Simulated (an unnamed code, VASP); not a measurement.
**One calculation of BeTe, two programs**

```
Be Te
1.0
     0.00000    2.83575    2.80039
     2.83575    0.00000    2.80039
     2.83575    2.83575    0.00000
Be Te
1 1
Direct
  0.00000 0.00000 0.00000
  0.25000 0.25000 0.25000
```

Change from the starting cell: strained cell.

Alike in both runs: functional r2SCAN; k mesh 8 × 8 × 8; occupations gaussian, width 0.02 eV; no spin polarisation.

The unnamed code relaxed the structure, and its values are those at the end. VASP's run is a single point on that final structure, the one shown.

```csv
,VASP,unnamed code
version,VASP 6.6.1,unnamed code
potentials or method,"VASP PAW PBE potentials, release 64 (Be, Te)","scalar-relativistic, plane waves, PAW"
plane-wave cutoff (eV),660,500
valence electrons in the cell,8,18
```

The unnamed code gave:

```
gap on the k mesh at the Fermi level (eV) : 2.26
least direct gap on the mesh (eV)         : 3.98
pressure (GPa)                            : 0.3
```

Estimate VASP's values.

gap on the k mesh at the Fermi level (eV): 2.25; least direct gap on the mesh (eV): 3.96; pressure (GPa): 0.5.

VASP's potentials were made for PBE, not for r2SCAN. VASP's potentials hold 8 valence electrons a cell and the unnamed code's 18, so a difference there can come from the potentials and not from the codes. The unnamed code's warnings: stress scf threshold loose.

Neither program's run includes spin-orbit coupling.

How long it took:

- unnamed code: 4.4 s of wall time on 4 threads of an Arm Neoverse V2, started by `dft run input.yaml --threads 4 --pin off --max-ram 10240MiB --backend cpu --events-out ev --progress --plain --runs-dir out`.

Each time is that of a single run on a shared host, so it is rough. The unnamed code's time covers its whole relaxation. The unnamed code was a development build.
